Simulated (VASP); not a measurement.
Here is a VASP 6.6.1 calculation.

Contents of INCAR:

```
PREC = Accurate
ENCUT = 500
EDIFF = 1E-6
ISMEAR = -1
SIGMA = 0.1
LREAL = False
LASPH = True
NELM = 120
ALGO = Normal
ISIF = 2
LWAVE = False
LCHARG = False
GGA = PE
NBANDS = 16
GGA_COMPAT = False
```

The input KPOINTS:

```
Automatic mesh
0
Gamma
  10 10 8
```

Contents of POSCAR:

```
ZrB2
1.0
    3.1487241912      0.0000000000      0.0000000000
   -1.5743620956      2.7268756059      0.0000000000
    0.0000000000      0.0000000000      3.5092878761
Zr B
1 2
Direct
    0.0000000000      0.0000000000      0.0000000000
    0.3333333333      0.6666666667      0.5000000000
    0.6666666667      0.3333333333      0.5000000000
```

Potentials or basis: VASP PAW PBE potentials, release 64 (Zr_sv, B).

Launch:

```bash
$ cat potpaw_PBE.64/Zr_sv/POTCAR potpaw_PBE.64/B/POTCAR > POTCAR
$ mpirun -np 1 vasp_std > vasp.out
```

(1) What does it give for the band gap on the k mesh?

(2) Estimate the pressure.

Results:

(1) zero (bands 9 and 10 overlap by 0.83 eV).

(2) 6.1 GPa.

Caveat: the cell stands under pressure.

Time and hardware: the PBE single point behind this (3 atoms in its input) needed 22 s of wall time on one MPI rank of Intel Xeon 8481C. The host was shared, so the time is rough.
